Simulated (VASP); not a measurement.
GaSb (zinc blende type), 2 atoms in the cell. The structure is trigonal, space group R3m (No. 160). The conventional cell has a = 4.398 Å, b = 4.398 Å, c = 10.773 Å, α = 90.00°, β = 90.00°, γ = 120.00°. Within 3.5 Å of Ga (site symmetry 3m) lie 4 Sb at 2.63 to 2.71 Å. Within 3.5 Å of Sb (site symmetry 3m) lie 4 Ga at 2.63 to 2.71 Å. 

```yaml
Program: VASP 6.6.1
Task: single point
Functional: HSE06
Potentials_or_basis: VASP PAW PBE potentials, release 64 (Ga_d, Sb)
Cutoff: 520 eV
k_mesh: 4 × 4 × 4
Occupations: fermi-dirac, width 0.1 eV
Spin: no spin polarisation
Dipole_correction: no
Grid_for_exact_exchange_PRECFOCK: Normal
Further_INCAR_settings: ALGO = Normal; EDIFF = 1e-06; NBANDS = 16
Share_of_exact_exchange: 0.25
Screening_parameter: 0.2079 1/Å
```

Potentials or basis: VASP PAW PBE potentials, release 64 (Ga_d, Sb).

Command:

```bash
$ cat potpaw_PBE.64/Ga_d/POTCAR potpaw_PBE.64/Sb/POTCAR > POTCAR
$ cp INCAR.step1 INCAR
$ mpirun -np 1 vasp_std > vasp.out
$ cp INCAR.step2 INCAR
$ mpirun -np 1 vasp_std > vasp.out
```

Hardware: 1 thread of AMD EPYC 9R14 (Zen 4) (shared host).

**Question.** Estimate the wall time of this run.

**Answer.** It took 24 min on 1 thread of AMD EPYC 9R14 (Zen 4), on a shared host, peak memory 0.29 GiB. Counts: k points 13.
